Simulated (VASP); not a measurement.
The system is Ta.

```
Ta
1.0
     2.90037    0.00000    0.00000
    -1.45019    2.51180    0.00000
     0.00000    0.00000    5.16627
Ta
2
Cartesian
  1.4502 0.8373 3.8747
  0.0000 1.6745 1.2916
```

This isn't the form of Ta at room conditions, which is bcc.

| Property | Result |
| --- | --- |
| Program | VASP 6.6.1 |
| Task | relaxation of cell and atoms |
| Functional | PBEsol |
| Potentials or basis | VASP PAW PBE potentials, release 64 (Ta_pv) |
| Cutoff | 500 eV |
| k mesh | 11 × 11 × 5 |
| Occupations | methfessel-paxton, width 0.1 eV |
| Spin | no spin polarisation |

At the start: pressure -7.4 GPa; volume 18.82 Å³/atom.

Q: Where does the relaxation end?

A: Over 9 steps the energy falls by 17.3 meV/atom and the volume is 18.11 Å³/atom (-3.8 %); space group P6_3/mmc (No. 194, to 0.1 Å) before and after.

Step by step:
| step | energy change (eV) | largest force (eV/Å) | pressure (GPa) | volume (Å³) |
| --- | --- | --- | --- | --- |
| 1 | 0.0000 | 0.0000 | -7.36 | 37.64 |
| 2 | 0.1689 | 0.0000 | 22.34 | 33.12 |
| 3 | -0.0346 | 0.0000 | -0.22 | 36.26 |
| 4 | -0.0346 | 0.0000 | 0.01 | 36.22 |
| 5 | -0.0346 | 0.0000 | 0.17 | 36.19 |
| 6 | -0.0347 | 0.0000 | -0.28 | 36.28 |
| 7 | -0.0347 | 0.0000 | -0.08 | 36.24 |
| 8 | -0.0347 | 0.0000 | 0.07 | 36.21 |
| 9 | -0.0347 | 0.0000 | 0.01 | 36.22 |

Final structure:
```
CELL_PARAMETERS angstrom
2.85810 0.00000 0.00000
-1.42905 2.47518 0.00000
0.00000 0.00000 5.12058
ATOMIC_POSITIONS crystal
Ta 0.66667 0.33333 0.75000
Ta 0.33333 0.66667 0.25000
```

Caveat: the PAW data sets were made with another functional, which shifts forces and pressure a little.

The PBEsol cell relaxation behind this (2 atoms in its input) took 1.7 min (wall time) on one MPI rank of Intel Xeon 8481C. The command was `mpirun -np 1 vasp_std > vasp.out`. The host was shared with other jobs, which can slow a run.
